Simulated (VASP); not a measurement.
# Ga2PN (R3m) in VASP: single point with PBE

Aim: the single point of Ga2PN with PBE.

Everything below comes from runs of VASP 6.6.1. Logs are shortened: lines on timing, memory, paths and dates and some standing lists are left out, and cuts for length are marked.

### 1 The cell of the first run

Symmetry: R3m, No. 160, trigonal system. Conventional cell: a = 3.155 Å, b = 3.155 Å, c = 18.738 Å, α = 90.00°, β = 90.00°, γ = 120.00°. Ga (site symmetry 3m) has 3 N at 2.31 Å and 3 P at 2.58 Å and 1 Ga at 2.60 Å within 3.0 Å. Ga (site symmetry 3m) has 3 N at 2.17 Å and 3 P at 2.58 Å and 1 Ga at 2.60 Å within 2.9 Å. Within 3.6 Å of P (site symmetry 3m) lie 6 Ga at 2.58 Å and 6 P at 3.15 Å and 4 N at 3.24 to 3.52 Å. Within 2.9 Å of N (site symmetry 3m) lie 6 Ga at 2.17 to 2.31 Å.

The cell was generated, and may not be a known phase.

### 2 Single point, PBE

Contents of INCAR:

```
PREC = Accurate
ENCUT = 600
EDIFF = 1E-6
ISMEAR = 0
SIGMA = 0.15
LREAL = False
LASPH = True
NELM = 120
ALGO = Normal
ISIF = 2
LWAVE = False
LCHARG = True
GGA = PE
LELF = True
LVHAR = True
NBANDS = 26
GGA_COMPAT = False
```

Contents of KPOINTS:

```
regular mesh
0
Gamma
  5 5 5
```

Contents of POSCAR:

```
Ga2PN
1.0
    1.5773712092      0.9106956939      6.2460728916
   -1.5773712092      0.9106956939      6.2460728916
    0.0000000000     -1.8213913828      6.2460728923
Ga P N
2 1 1
Direct
    0.4274257164      0.4274257164      0.4274257164
    0.5660980477      0.5660980477      0.5660980477
    0.9967999625      0.9967999625      0.9967999625
    0.1696762734      0.1696762734      0.1696762734
```

Potentials or basis: VASP PAW PBE potentials, release 64 (Ga_d, P, N).

Started as:

```
cat potpaw_PBE.64/Ga_d/POTCAR potpaw_PBE.64/P/POTCAR potpaw_PBE.64/N/POTCAR > POTCAR
mpirun -np 1 vasp_std > vasp.out
```

OUTCAR:

```text
PREC = Accurate
   ENCUT = 600
   EDIFF = 1E-6
   ISMEAR = 0
   LREAL = False
   LASPH = True
   NELM = 120
   ISIF = 2
   GGA = PE

 ion  position               nearest neighbor table
   1  0.427  0.427  0.427-   4 2.31   4 2.31   4 2.31   3 2.58   3 2.58   3 2.58   2 2.60
   2  0.566  0.566  0.566-   4 2.17   4 2.17   4 2.17   3 2.58   3 2.58   3 2.58   1 2.60
   3  0.997  0.997  0.997-   1 2.58   1 2.58   1 2.58   2 2.58   2 2.58   2 2.58
   4  0.170  0.170  0.170-   2 2.17   2 2.17   2 2.17   1 2.31   1 2.31   1 2.31

  LATTYP: Found a trigonal (rhomboedric) cell.
 ALAT       =     6.5062195740
 COS(alpha) =     0.8824451956

  Lattice vectors:

 A1 = (   1.5773712092,   0.9106956939,   6.2460728916)
 A2 = (  -1.5773712092,   0.9106956939,   6.2460728916)
 A3 = (   0.0000000000,  -1.8213913828,   6.2460728923)

Analysis of symmetry for initial positions (statically):
=====================================================================
 Subroutine PRICEL returns:
 Original cell was already a primitive cell.

 Routine SETGRP: Setting up the symmetry group for a
 trigonal (rhombohedral) supercell.

 Subroutine GETGRP returns: Found  6 space group operations
 (whereof  6 operations were pure point group operations)
 out of a pool of 12 trial point group operations.

The static configuration has the point symmetry C_3v.

Analysis of symmetry for dynamics (positions and initial velocities):
=====================================================================
 Subroutine PRICEL returns:
 Original cell was already a primitive cell.

 Routine SETGRP: Setting up the symmetry group for a
 trigonal (rhombohedral) supercell.

 Subroutine GETGRP returns: Found  6 space group operations
 (whereof  6 operations were pure point group operations)
 out of a pool of 12 trial point group operations.

The dynamic configuration has the point symmetry C_3v.

 Subroutine INISYM returns: Found  6 space group operations
 (whereof  6 operations are pure point group operations),
 and found     1 'primitive' translations

----------------------------------------------------------------------------------------

                                     Primitive cell

  volume of cell :      53.8351

  direct lattice vectors                    reciprocal lattice vectors
     1.577371209  0.910695694  6.246072892     0.316983090  0.183010272  0.053366866
    -1.577371209  0.910695694  6.246072892    -0.316983090  0.183010272  0.053366866
     0.000000000 -1.821391383  6.246072892     0.000000000 -0.366020545  0.053366866

  length of vectors
     6.506219574  6.506219574  6.506219574     0.369890607  0.369890607  0.369890607

  position of ions in fractional coordinates (direct lattice)
     0.427425716  0.427425716  0.427425716
     0.566098048  0.566098048  0.566098048
     0.996799962  0.996799962  0.996799962
     0.169676273  0.169676273  0.169676273

  ion indices of the primitive-cell ions
   primitive index   ion index
                 1           1
                 2           2
                 3           3
                 4           4

----------------------------------------------------------------------------------------

 KPOINTS: regular mesh

Automatic generation of k-mesh.
 Grid dimensions read from file:
 generate k-points for:    5    5    5

 Generating k-lattice:

  Cartesian coordinates                     Fractional coordinates (reciprocal lattice)
     0.063396618  0.036602054  0.010673373     0.200000000  0.000000000  0.000000000
    -0.063396618  0.036602054  0.010673373     0.000000000  0.200000000  0.000000000
     0.000000000 -0.073204109  0.010673373     0.000000000  0.000000000  0.200000000

  Length of vectors
     0.073978121  0.073978121  0.073978121

  Shift w.r.t. Gamma in fractional coordinates (k-lattice)
     0.000000000  0.000000000  0.000000000

 Subroutine IBZKPT returns following result:
 ===========================================

 Found     19 irreducible k-points:

 Following reciprocal coordinates:
            Coordinates               Weight
  0.000000  0.000000  0.000000      1.000000
  0.200000  0.000000 -0.000000      6.000000
  0.400000  0.000000 -0.000000      6.000000
  0.200000  0.200000 -0.000000      6.000000
  0.400000  0.200000 -0.000000     12.000000
 -0.400000  0.200000 -0.000000     12.000000
[... 11 lines left out ...]
  0.400000  0.400000  0.400000      2.000000
 -0.400000  0.400000  0.400000      6.000000
   k-points           NKPTS =     19   k-points in BZ     NKDIM =     19   number of bands    NBANDS=     26
   number of dos      NEDOS =    301   number of ions     NIONS =      4
   total plane-waves  NPLWV = 157464
   dimension x,y,z NGX =    54 NGY =   54 NGZ =   54
   dimension x,y,z NGXF=   108 NGYF=  108 NGZF=  108
   ions per type =               2   1   1
   NGX,Y,Z   is equivalent  to a cutoff of  13.80, 13.80, 13.80 a.u.
   NGXF,Y,Z  is equivalent  to a cutoff of  27.60, 27.60, 27.60 a.u.
 SYSTEM =  unknown system
   PREC   = accura    normal or accurate (medium, high low for compatibility)
   ISTART =      0    job   : 0-new  1-cont  2-samecut
   ICHARG =      2    charge: 1-file 2-atom 10-const
   ISPIN  =      1    spin polarized calculation?
   LNONCOLLINEAR =      F non collinear calculations
   LSORBIT =      F    spin-orbit coupling
   LASPH  =      T    aspherical Exc in radial PAW
   ENCUT  =  600.0 eV  44.10 Ry    6.64 a.u.  12.99 12.99 12.99*2*pi/ulx,y,z
   NELM   =    120;   NELMIN=  2; NELMDL= -5     # of ELM steps
   EDIFF  = 0.1E-05   stopping-criterion for ELM
   LREAL  =      F    real-space projection
   EDIFFG = 0.1E-04   stopping-criterion for IOM
   NSW    =      0    number of steps for IOM
   IBRION =     -1    ionic relax: 0-MD 1-quasi-New 2-CG
   NFREE  =      0    steps in history (QN), initial steepest desc. (CG)
   ISIF   =      2    stress and relaxation
   ISYM   =      2    0-nonsym 1-usesym 2-fastsym
   POTIM  = 0.5000    time-step for ionic-motion
   TEBEG  =    0.0;   TEEND  =   0.0 temperature during run
   PSTRESS=    0.0 pullay stress
   NELECT =      36.0000    total number of electrons
   NUPDOWN=      -1.0000    fix difference up-down
   EMIN   =  10.00;   EMAX   =-10.00  energy-range for DOS
   EFERMI =   0.00;   METHOD = LEGACY
   ISMEAR =     0;   SIGMA  =   0.15  broadening in eV -4-tet -1-fermi 0-gaus
   EFERMI_NEDOS =   21; number of points for ismear=-14 and -15
   IALGO  =     38    algorithm
   IMIX   =      4    mixing-type and parameters
     AMIX     =   0.40;   BMIX     =  1.00
     AMIX_MAG =   1.60;   BMIX_MAG =  1.00
  volume/ion in A,a.u.               =      13.46        90.82
  Fermi-wavevector in a.u.,A,eV,Ry     =   1.431596  2.705324 27.884696  2.049467
  Thomas-Fermi vector in A             =   2.551315
   LORBIT       =      0    0 simple, 1 ext, 2 COOP (PROOUT), +10 PAW based schemes
   GGA     = PE    functional components
   LHFCALC =     F    Hartree Fock is set to
   AEXX    =    0.0000 exact exchange contribution
   IVDW    =     0    specifies the selected vdW correction
   LEPSILON=     F    determine dielectric tensor
   LRPA    =     F    only Hartree local field effects (RPA)
 non-spin polarized calculation
 Gauss-broadening in eV      SIGMA  =   0.15
  energy-cutoff  :      600.00
  volume of cell :       53.84
 maximum number of plane-waves:      1816
 NGX is ok and might be reduce to    54
   NGX = 25   NGY = 25   NGZ = 25

 number of electron      36.0000007 magnetization

 Free energy of the ion-electron system (eV)
  ---------------------------------------------------
  ext. energy  EPLUGINS =         0.00000000
  ---------------------------------------------------
  free energy    TOTEN  =       -18.25626414 eV

  energy without entropy =      -18.24177872  energy(sigma->0) =      -18.24902143

 E-fermi :   7.6001     XC(G=0): -11.7218

 val. band max:        7.5943922868   @ k =  -0.2000   0.2000   0.2000
 cond. band min:       7.7362748419   @ k =  -0.4000  -0.4000   0.2000
 fundamental gap:      0.1418825551
 Fermi energy:         7.6001327055

 k-point     1 :       0.0000    0.0000    0.0000
  band No.  band energies     occupation
      1      -8.7547      2.00000
      2      -7.7595      2.00000
      3      -7.6622      2.00000
      4      -7.6622      2.00000
      5      -7.6023      2.00000
      6      -7.6023      2.00000
[... 18 lines left out ...]
     25      16.0185      0.00000
     26      16.0185      0.00000

 k-point     2 :       0.2000    0.0000   -0.0000
  band No.  band energies     occupation
      1      -8.4970      2.00000
      2      -7.7670      2.00000
      3      -7.6869      2.00000
      4      -7.6186      2.00000
      5      -7.6039      2.00000
      6      -7.5714      2.00000
[... 18 lines left out ...]
     25      15.7753      0.00000
     26      16.7925      0.00000

 k-point     3 :       0.4000    0.0000   -0.0000
  band No.  band energies     occupation
      1      -8.4020      2.00000
      2      -7.7588      2.00000
      3      -7.7101      2.00000
      4      -7.6314      2.00000
      5      -7.6304      2.00000
      6      -7.5244      2.00000
[... 18 lines left out ...]
     25      15.9282      0.00000
     26      16.2923      0.00000

 k-point     4 :       0.2000    0.2000   -0.0000
  band No.  band energies     occupation
      1      -8.4931      2.00000
      2      -7.7614      2.00000
      3      -7.6878      2.00000
      4      -7.6198      2.00000
      5      -7.6057      2.00000
      6      -7.5780      2.00000
[... 18 lines left out ...]
     25      16.3290      0.00000
     26      16.7585      0.00000

 k-point     5 :       0.4000    0.2000   -0.0000
  band No.  band energies     occupation
      1      -8.3841      2.00000
      2      -7.7287      2.00000
      3      -7.7092      2.00000
      4      -7.6513      2.00000
      5      -7.5938      2.00000
      6      -7.5696      2.00000
[... 18 lines left out ...]
     25      16.1238      0.00000
     26      17.0980      0.00000

 k-point     6 :      -0.4000    0.2000   -0.0000
  band No.  band energies     occupation
      1      -8.3724      2.00000
      2      -7.7324      2.00000
      3      -7.7015      2.00000
      4      -7.6710      2.00000
      5      -7.5941      2.00000
      6      -7.5564      2.00000
[... 282 lines left out ...]
 k-point    16 :      -0.2000    0.4000    0.2000
  band No.  band energies     occupation
      1      -8.3700      2.00000
      2      -7.7240      2.00000
      3      -7.7044      2.00000
      4      -7.6765      2.00000
      5      -7.6081      2.00000
      6      -7.5533      2.00000
[... 18 lines left out ...]
     25      16.1851      0.00000
     26      16.6603      0.00000

 k-point    17 :      -0.4000   -0.4000    0.2000
  band No.  band energies     occupation
      1      -8.3990      2.00000
      2      -7.7510      2.00000
      3      -7.6980      2.00000
      4      -7.6478      2.00000
      5      -7.6392      2.00000
      6      -7.5243      2.00000
[... 18 lines left out ...]
     25      14.9877      0.00000
     26      17.6660      0.00000

 k-point    18 :       0.4000    0.4000    0.4000
  band No.  band energies     occupation
      1      -8.6208      2.00000
      2      -7.7494      2.00000
      3      -7.6635      2.00000
      4      -7.6635      2.00000
      5      -7.6017      2.00000
      6      -7.6017      2.00000
[... 18 lines left out ...]
     25      17.3634      0.00000
     26      17.3659      0.00000

 k-point    19 :      -0.4000    0.4000    0.4000
  band No.  band energies     occupation
      1      -8.4561      2.00000
      2      -7.7343      2.00000
      3      -7.6770      2.00000
      4      -7.6205      2.00000
      5      -7.6048      2.00000
      6      -7.5820      2.00000
[... 18 lines left out ...]
     25      15.9747      0.00000
     26      16.5624      0.00000

------------------------ aborting loop because EDIFF is reached ----------------------------------------

  FORCE on cell =-STRESS in cart. coord.  units (eV):
  Direction    XX          YY          ZZ          XY          YZ          ZX
  --------------------------------------------------------------------------------------
  -------------------------------------------------------------------------------------
  Total        0.1626633      0.1626633      0.2790418      0.0000000      0.0000000      0.0000000
  in kB        4.8409961      4.8409961      8.3045153      0.0000000      0.0000000      0.0000000
  external PRESSURE =       5.9955025 kB  Pullay stress =       0.0000000 kB

 VOLUME and BASIS-vectors are now :
 -----------------------------------------------------------------------------
  energy-cutoff  :      600.00
  volume of cell :       53.84
      direct lattice vectors                 reciprocal lattice vectors
     1.577371209  0.910695694  6.246072892     0.316983090  0.183010272  0.053366866
    -1.577371209  0.910695694  6.246072892    -0.316983090  0.183010272  0.053366866
     0.000000000 -1.821391383  6.246072892     0.000000000 -0.366020545  0.053366866

 POSITION                                       TOTAL-FORCE (eV/Angst)
 -----------------------------------------------------------------------------------
      0.00000      0.00000      8.00920         0.000000     -0.000000     -0.077091
      0.00000      0.00000     10.60767         0.000000      0.000000      0.068612
      0.00000      0.00000     18.67826         0.000000     -0.000000     -0.020678
      0.00000      0.00000      3.17943         0.000000      0.000000      0.029158
 -----------------------------------------------------------------------------------
    total drift:                               -0.000000     -0.000000     -0.000108

  FREE ENERGIE OF THE ION-ELECTRON SYSTEM (eV)
  ---------------------------------------------------
  free  energy   TOTEN  =       -18.2562641441 eV

  energy  without entropy=      -18.2417787220  energy(sigma->0) =      -18.24902143
```

It took 3 min on 1 thread of Intel Xeon (Emerald Rapids), shared host; peak memory 0.39 GiB.

What came out:

```yaml
Free_energy: -18.2563 eV
Pressure: 0.6 GPa
Largest_force: 0.077 eV/Å
Band_gap_on_the_k_mesh: zero (bands 18 and 19 overlap by 2.65 eV)
```

Forces on the atoms (eV/Å):
```
Ga   0.000  0.000 -0.077
Ga   0.000  0.000  0.069
P    0.000  0.000 -0.021
N    0.000  0.000  0.029
```

Caveat: the k points lie up to 0.46 Å⁻¹ apart, too coarse for converged energies and pressures of a metal.

The gap in the log of VASP goes by the Fermi energy; the results here count the filled bands.